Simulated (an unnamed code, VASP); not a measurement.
## Two plane-wave programs on C11O

```xyz
12
Lattice="3.6473 0.0000 0.0000 -1.6659 3.9310 0.0000 0.0000 0.0000 23.1810" Properties=species:S:1:pos:R:3 pbc="T T T"
C     1.2689    1.3106    4.0000
C     0.7125    2.6204    4.0000
C     0.4360    3.2761    5.2325
C     1.5455    0.6549    5.2325
C     1.2651    1.3181    6.4645
C     0.7163    2.6129    6.4645
C     0.4304    3.2889    7.7020
C     1.5511    0.6421    7.7020
C     1.2324    1.3933    8.8310
C     0.7491    2.5377    8.8310
C     3.1349    3.3588   13.1810
O     3.1349    3.3588   12.0310
```

Alike in both runs: task single point; functional PBE; dispersion D3(BJ); k mesh 8 × 7 × 1; occupations gaussian, width 0.05 eV; no spin polarisation.

|  | VASP | unnamed code |
| --- | --- | --- |
| version | VASP 6.6.1 | unnamed code |
| potentials or method | VASP PAW PBE potentials, release 64 (C, O) | scalar-relativistic, plane waves, PAW |
| plane-wave cutoff (eV) | 520 | 420 |
| valence electrons in the cell | 50 | 50 |

The unnamed code gave:

- gap on the k mesh at the Fermi level (eV): none
- rms of the force components (eV/Å): 1.669

**Question.** What did VASP give for the same quantities?

**Answer.** gap on the k mesh at the Fermi level (eV): none; rms of the force components (eV/Å): 1.633.

A gap of «none» marks a metal or a gap that the smearing closes.

Noted on VASP's run: the standard files for N, O and F lose accuracy on very short bonds.

Time and hardware:

- unnamed code: 38 s of wall time on 1 thread of an Arm Neoverse V2, started by `dft run input.yaml --threads 1 --pin off --max-ram 3072MiB --backend cpu --events-out ev --progress --plain --runs-dir out`.

Each time is that of a single run on a host shared with other jobs, which can slow it. A run may also have computed things that aren't shown. The unnamed code was a development build.
